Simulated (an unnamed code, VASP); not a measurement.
**Ag in VASP and in the unnamed code**

File INCAR:

```
SYSTEM = Ag
ALGO     = Normal         ! electronic algorithm
EDIFF    = 1E-6           ! SCF threshold, eV
ENCUT    = 500            ! plane-wave cutoff, eV
GGA      = PS             ! functional
GGA_COMPAT= .False.      
ISIF     = 2              ! what is computed and relaxed
ISMEAR   = 0              ! smearing method
LASPH    = .True.         ! aspherical terms in the spheres
LCHARG   = .False.        ! write CHGCAR
LREAL    = .False.        ! projectors in reciprocal space
LWAVE    = .False.        ! write WAVECAR
NBANDS   = 42             ! bands
NELM     = 120            ! most SCF steps
PREC     = Accurate       ! precision mode
SIGMA    = 0.15           ! smearing width, eV
```

File KPOINTS:

```
k-points
0
Gamma
  18 18 4
  0 0 0
```

Contents of POSCAR:

```
Ag
1.0
    2.0431000000     -2.0431000000      0.0000000000
    2.0431000000      0.0000000000     -2.0431000000
    7.9991949192      7.9991949192      7.9991949192
Ag
6
Direct
    0.6666666667      0.6666666667      0.0851207070
    0.0000000000      0.0000000000      0.9364980521
    0.3333333333      0.3333333333      0.2553961760
    0.6666666667      0.6666666667      0.5959471140
    0.0000000000      0.0000000000      0.4256716450
    0.3333333333      0.3333333333      0.7662225830
```

Input for the unnamed code:

```yaml
crystal:
  lattice:
    - [2.0431, -2.0431, 0.0]
    - [2.0431, 0.0, -2.0431]
    - [7.9991949192, 7.9991949192, 7.9991949192]
  atoms:
    - { symbol: Ag, position: [0.6666666667, 0.6666666667, 0.085120707] }
    - { symbol: Ag, position: [0.0, 0.0, 0.9364980521] }
    - { symbol: Ag, position: [0.3333333333, 0.3333333333, 0.255396176] }
    - { symbol: Ag, position: [0.6666666667, 0.6666666667, 0.595947114] }
    - { symbol: Ag, position: [0.0, 0.0, 0.425671645] }
    - { symbol: Ag, position: [0.3333333333, 0.3333333333, 0.766222583] }
basis:
  ecutwfc: 420
kpoints:
  mp_grid: { grid: [18, 18, 4] }
hamiltonian:
  xc: pbesol
scf:
  occupations: { method: gaussian, width: 0.15 }
output:
  forces: true
  stress: true
  eigenvalues: true
```

Alike in both runs: task single point; functional PBEsol; k mesh 18 × 18 × 4; occupations gaussian, width 0.15 eV; no spin polarisation.

|  | VASP | unnamed code |
| --- | --- | --- |
| version | VASP 6.6.1 | unnamed code |
| potentials or method | VASP PAW PBE potentials, release 64 (Ag) | scalar-relativistic, plane waves, PAW |
| plane-wave cutoff (eV) | 500 | 420 |
| valence electrons in the cell | 66 | 114 |

VASP gave:

| Item | Value |
| --- | --- |
| gap on the k mesh at the Fermi level (eV) | none |
| pressure (GPa) | 0.7 |
| traceless stress, the component that is largest in VASP (GPa) | 0.92 |
| rms of the force components (eV/Å) | 0.512 |

Task: Estimate the unnamed code's values.

Result: gap on the k mesh at the Fermi level (eV): none; pressure (GPa): 0.9; traceless stress, the component that is largest in VASP (GPa): 0.93; rms of the force components (eV/Å): 0.518.

VASP's potentials were made for PBE, not for PBEsol. Atom by atom the forces differ by 0.006 eV/Å (rms over components). A gap of «none» marks a metal or a gap that the smearing closes. The functional is the same, so the differences come from potentials, cutoffs and numerics. VASP's potentials hold 66 valence electrons a cell and the unnamed code's 114, so a difference there can come from the potentials and not from the codes.

Time and hardware:

|  | VASP | unnamed code |
| --- | --- | --- |
| wall time | not given | 19 s |
| run on | 1 core | 2 threads |
| processor | virtual AMD Turin | Arm Neoverse V2 |
| launch command | `mpirun -np 1 vasp_std > vasp.out` | `dft run input.yaml --threads 2 --pin off --max-ram 5120MiB --backend cpu --events-out ev --progress --plain --runs-dir out` |

Each time is that of a single run on a host shared with other jobs, which can slow it. A time includes anything else that the run computed. The unnamed code was a development build.
